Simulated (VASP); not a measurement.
# CdAg2 in VASP: single point with PBEsol

Aim: the single point of CdAg2 with PBEsol.

Program: VASP 6.6.1. These are calculated values, not measurements. Logs are shortened: lines on timing, memory, paths and dates and some standing lists are left out, and cuts for length are marked.

## (1) The cell of the first run

The cell holds a slab with vacuum, 3 atoms: a = 2.867 Å, b = 4.054 Å, c = 18.867 Å, α = 90.00°, β = 90.00°, γ = 90.00°.

## (2) Single point, PBEsol

File INCAR:

```
SYSTEM = CdAg2
  PREC = Accurate
  ENCUT = 520
  EDIFF = 1E-6
  ISMEAR = -1
  SIGMA = 0.05
  LREAL = .False.
  LASPH = .True.
  NELM = 80
  ALGO = Normal
  ISIF = 2
  LWAVE = .False.
  LCHARG = .False.
  LDIPOL = .True.
  IDIPOL = 3
  DIPOL = 0.5 0.5 0.500
  GGA = PS
  NBANDS = 24
```

File KPOINTS:

```
Automatic mesh
0
Gamma
  14 10 1
  0 0 0
```

File POSCAR:

```
CdAg2
1.0
    2.8669514164      0.0000000000      0.0000000000
    0.0000000000      4.0544815757      0.0000000000
    0.0000000000      0.0000000000     18.8670000000
Cd Ag
1 2
Direct
    0.0000000000      0.0000000000      0.4269868055
    0.5000000000      0.5000000000      0.4999999909
    0.0000000000      0.0000000000      0.5730132036
```

Potentials or basis: VASP PAW PBE potentials, release 64 (Cd, Ag).

Command:

```
> cat potpaw_PBE.64/Cd/POTCAR potpaw_PBE.64/Ag/POTCAR > POTCAR
> mpirun -np 1 vasp_std > vasp.out
```

OUTCAR:

```text
SYSTEM = CdAg2
   PREC = Accurate
   ENCUT = 520
   EDIFF = 1E-6
   ISMEAR = -1
   LREAL = .False.
   LASPH = .True.
   NELM = 80
   ISIF = 2
   GGA = PS

 ion  position               nearest neighbor table
   1  0.000  0.000  0.427-   3 2.76   2 2.84   2 2.84   2 2.84   2 2.84
   2  0.500  0.500  0.500-   1 2.84   1 2.84   1 2.84   1 2.84   3 2.84   3 2.84   3 2.84   3 2.84

   3  0.000  0.000  0.573-   1 2.76   2 2.84   2 2.84   2 2.84   2 2.84

  LATTYP: Found a simple orthorhombic cell.
 ALAT       =     2.8669514164
 B/A-ratio  =     1.4142135624
 C/A-ratio  =     6.5808579427

  Lattice vectors:

 A1 = (   2.8669514164,   0.0000000000,   0.0000000000)
 A2 = (   0.0000000000,   4.0544815757,   0.0000000000)
 A3 = (   0.0000000000,   0.0000000000,  18.8670000000)

Analysis of symmetry for initial positions (statically):
=====================================================================
 Subroutine PRICEL returns:
 Original cell was already a primitive cell.

 Routine SETGRP: Setting up the symmetry group for a
 simple orthorhombic supercell.

 Subroutine GETGRP returns: Found  4 space group operations
 (whereof  4 operations were pure point group operations)
 out of a pool of  8 trial point group operations.

The static configuration has the point symmetry C_2v.

Analysis of symmetry for dynamics (positions and initial velocities):
=====================================================================
 Subroutine PRICEL returns:
 Original cell was already a primitive cell.

 Routine SETGRP: Setting up the symmetry group for a
 simple orthorhombic supercell.

 Subroutine GETGRP returns: Found  4 space group operations
 (whereof  4 operations were pure point group operations)
 out of a pool of  8 trial point group operations.

The dynamic configuration has the point symmetry C_2v.

 Subroutine INISYM returns: Found  4 space group operations
 (whereof  4 operations are pure point group operations),
 and found     1 'primitive' translations

----------------------------------------------------------------------------------------

                                     Primitive cell

  volume of cell :     219.3100

  direct lattice vectors                    reciprocal lattice vectors
     2.866951416  0.000000000  0.000000000     0.348802562  0.000000000  0.000000000
     0.000000000  4.054481576  0.000000000     0.000000000  0.246640657  0.000000000
     0.000000000  0.000000000 18.867000000     0.000000000  0.000000000  0.053002597

  length of vectors
     2.866951416  4.054481576 18.867000000     0.348802562  0.246640657  0.053002597

  position of ions in fractional coordinates (direct lattice)
     0.000000000  0.000000000  0.426986806
     0.500000000  0.500000000  0.499999991
     0.000000000  0.000000000  0.573013204

  ion indices of the primitive-cell ions
   primitive index   ion index
                 1           1
                 2           2
                 3           3

----------------------------------------------------------------------------------------

 KPOINTS: Automatic mesh

Automatic generation of k-mesh.
 Grid dimensions read from file:
 generate k-points for:   14   10    1

 Generating k-lattice:

  Cartesian coordinates                     Fractional coordinates (reciprocal lattice)
     0.024914469  0.000000000  0.000000000     0.071428571  0.000000000  0.000000000
     0.000000000  0.024664066  0.000000000     0.000000000  0.100000000  0.000000000
     0.000000000  0.000000000  0.053002597     0.000000000  0.000000000  1.000000000

  Length of vectors
     0.024914469  0.024664066  0.053002597

  Shift w.r.t. Gamma in fractional coordinates (k-lattice)
     0.000000000  0.000000000  0.000000000

 Subroutine IBZKPT returns following result:
 ===========================================

 Found     48 irreducible k-points:

 Following reciprocal coordinates:
            Coordinates               Weight
  0.000000  0.000000  0.000000      1.000000
  0.071429  0.000000  0.000000      2.000000
  0.142857  0.000000  0.000000      2.000000
  0.214286  0.000000  0.000000      2.000000
  0.285714  0.000000  0.000000      2.000000
  0.357143  0.000000  0.000000      2.000000
[... 16 lines left out ...]
  0.428571  0.200000  0.000000      4.000000
  0.500000  0.200000  0.000000      2.000000
 [... further k-points ...]
   k-points           NKPTS =     48   k-points in BZ     NKDIM =     48   number of bands    NBANDS=     24
   number of dos      NEDOS =    301   number of ions     NIONS =      3
   total plane-waves  NPLWV = 100800
   dimension x,y,z NGX =    24 NGY =   30 NGZ =  140
   dimension x,y,z NGXF=    48 NGYF=   60 NGZF=  280
   ions per type =               1   2
   NGX,Y,Z   is equivalent  to a cutoff of  13.92, 12.30, 12.34 a.u.
   NGXF,Y,Z  is equivalent  to a cutoff of  27.83, 24.60, 24.67 a.u.
 SYSTEM =  CdAg2
   PREC   = accura    normal or accurate (medium, high low for compatibility)
   ISTART =      0    job   : 0-new  1-cont  2-samecut
   ICHARG =      2    charge: 1-file 2-atom 10-const
   ISPIN  =      1    spin polarized calculation?
   LNONCOLLINEAR =      F non collinear calculations
   LSORBIT =      F    spin-orbit coupling
   LASPH  =      T    aspherical Exc in radial PAW
   ENCUT  =  520.0 eV  38.22 Ry    6.18 a.u.   5.33  7.54 35.08*2*pi/ulx,y,z
   NELM   =     80;   NELMIN=  2; NELMDL= -5     # of ELM steps
   EDIFF  = 0.1E-05   stopping-criterion for ELM
   LREAL  =      F    real-space projection
   EDIFFG = 0.1E-04   stopping-criterion for IOM
   NSW    =      0    number of steps for IOM
   IBRION =     -1    ionic relax: 0-MD 1-quasi-New 2-CG
   NFREE  =      0    steps in history (QN), initial steepest desc. (CG)
   ISIF   =      2    stress and relaxation
   ISYM   =      2    0-nonsym 1-usesym 2-fastsym
   POTIM  = 0.5000    time-step for ionic-motion
   TEBEG  =    0.0;   TEEND  =   0.0 temperature during run
   PSTRESS=    0.0 pullay stress
   NELECT =      34.0000    total number of electrons
   NUPDOWN=      -1.0000    fix difference up-down
   EMIN   =  10.00;   EMAX   =-10.00  energy-range for DOS
   EFERMI =   0.00;   METHOD = LEGACY
   ISMEAR =    -1;   SIGMA  =   0.05  broadening in eV -4-tet -1-fermi 0-gaus
   EFERMI_NEDOS =   21; number of points for ismear=-14 and -15
   IALGO  =     38    algorithm
   IMIX   =      4    mixing-type and parameters
     AMIX     =   0.40;   BMIX     =  1.00
     AMIX_MAG =   1.60;   BMIX_MAG =  1.00
  volume/ion in A,a.u.               =      73.10       493.33
  Fermi-wavevector in a.u.,A,eV,Ry     =   0.879458  1.661934 10.523370  0.773446
  Thomas-Fermi vector in A             =   1.999684
   LORBIT       =      0    0 simple, 1 ext, 2 COOP (PROOUT), +10 PAW based schemes
   GGA     = PS    functional components
   LHFCALC =     F    Hartree Fock is set to
   AEXX    =    0.0000 exact exchange contribution
   IVDW    =     0    specifies the selected vdW correction
   LEPSILON=     F    determine dielectric tensor
   LRPA    =     F    only Hartree local field effects (RPA)
 non-spin polarized calculation
  energy-cutoff  :      520.00
  volume of cell :      219.31
 maximum number of plane-waves:      5941
 NGX is ok and might be reduce to    24

 dipolmoment           0.000000      0.000000     -0.000005 electrons x Angstroem

 number of electron      33.9999991 magnetization

 dipolmoment           0.000000      0.000000      0.007365 electrons x Angstroem

 Free energy of the ion-electron system (eV)
  ---------------------------------------------------
  ext. energy  EPLUGINS =         0.00000000
  ---------------------------------------------------
  free energy    TOTEN  =        -6.50216623 eV

  energy without entropy =       -6.49535005  energy(sigma->0) =       -6.49875814

 E-fermi :  -1.4037     XC(G=0):  -3.8401

 val. band max:       -1.4273797050   @ k =   0.5000   0.5000   0.0000
 cond. band min:      -1.3801819088   @ k =   0.2143   0.3000   0.0000
 fundamental gap:      0.0471977962
 Fermi energy:        -1.4037477080

 k-point     1 :       0.0000    0.0000    0.0000
  band No.  band energies     occupation
      1     -10.9647      2.00000
      2     -10.3354      2.00000
      3     -10.1907      2.00000
      4      -9.7534      2.00000
      5      -9.7403      2.00000
      6      -9.0415      2.00000
[... 16 lines left out ...]
     23       3.7914      0.00000
     24       5.0094      0.00000

 k-point     2 :       0.0714    0.0000    0.0000
  band No.  band energies     occupation
      1     -10.8938      2.00000
      2     -10.3285      2.00000
      3     -10.1913      2.00000
      4      -9.8049      2.00000
      5      -9.7981      2.00000
      6      -8.9233      2.00000
[... 16 lines left out ...]
     23       3.8830      0.00000
     24       5.0517      0.00000

 k-point     3 :       0.1429    0.0000    0.0000
  band No.  band energies     occupation
      1     -10.6970      2.00000
      2     -10.3107      2.00000
      3     -10.1935      2.00000
      4      -9.9544      2.00000
      5      -9.9193      2.00000
      6      -8.6068      2.00000
[... 16 lines left out ...]
     23       4.1560      0.00000
     24       5.1754      0.00000
[... 514 lines left out ...]
 k-point    23 :       0.4286    0.2000    0.0000
  band No.  band energies     occupation
      1     -10.5689      2.00000
      2     -10.5240      2.00000
      3     -10.2064      2.00000
      4     -10.1238      2.00000
      5      -9.6923      2.00000
      6      -7.1931      2.00000
[... 16 lines left out ...]
     23       5.8797      0.00000
     24       6.0657      0.00000

 k-point    24 :       0.5000    0.2000    0.0000
  band No.  band energies     occupation
      1     -10.6027      2.00000
      2     -10.5583      2.00000
      3     -10.2063      2.00000
      4     -10.1167      2.00000
      5      -9.6392      2.00000
      6      -7.1698      2.00000
[... 16 lines left out ...]
     23       5.8504      0.00000
     24       6.8223      0.00000

 [... further k-points ...]

------------------------ aborting loop because EDIFF is reached ----------------------------------------

 vacuum level on the upper side and lower side of the slab       (xc-potential included)        -0.035        -0.185

  FORCE on cell =-STRESS in cart. coord.  units (eV):
  Direction    XX          YY          ZZ          XY          YZ          ZX
  --------------------------------------------------------------------------------------
  -------------------------------------------------------------------------------------
  Total       -0.0730666     -0.2839951      0.9845190      0.0000000      0.0000000      0.0000000
  in kB       -0.5337908     -2.0747360      7.1924390      0.0000000      0.0000000      0.0000000
  external PRESSURE =       1.5279707 kB  Pullay stress =       0.0000000 kB

 VOLUME and BASIS-vectors are now :
 -----------------------------------------------------------------------------
  energy-cutoff  :      520.00
  volume of cell :      219.31
      direct lattice vectors                 reciprocal lattice vectors
     2.866951416  0.000000000  0.000000000     0.348802562  0.000000000  0.000000000
     0.000000000  4.054481576  0.000000000     0.000000000  0.246640657  0.000000000
     0.000000000  0.000000000 18.867000000     0.000000000  0.000000000  0.053002597

 POSITION                                       TOTAL-FORCE (eV/Angst)
 -----------------------------------------------------------------------------------
      0.00000      0.00000      8.05596         0.000000      0.000000     -0.489956
      1.43348      2.02724      9.43350         0.000000      0.000000      0.249656
      0.00000      0.00000     10.81104         0.000000      0.000000      0.240300
 -----------------------------------------------------------------------------------
    total drift:                                0.000000      0.000000     -0.000543

  FREE ENERGIE OF THE ION-ELECTRON SYSTEM (eV)
  ---------------------------------------------------
  free  energy   TOTEN  =        -6.5021662252 eV

  energy  without entropy=       -6.4953500516  energy(sigma->0) =       -6.49875814

 vacuum level on the upper side and lower side of the slab         2.634         2.490
```

Run time: 4.4 min. Hardware: 1 thread of Intel Xeon 8481C, shared host; peak memory 0.47 GiB.

What came out:

| Quantity | Value |
| --- | --- |
| Free energy | -6.5022 eV |
| Largest force | 0.490 eV/Å |
| Band gap on the k mesh | zero (bands 17 and 18 overlap by 2.41 eV) |

Forces on the atoms (eV/Å):
```
Cd   0.000  0.000 -0.490
Ag   0.000  0.000  0.250
Ag   0.000  0.000  0.240
```

Caveat: the PAW data sets were made with another functional, which shifts forces and pressure a little.

The gap in the log of VASP goes by the Fermi energy; the results here count the filled bands.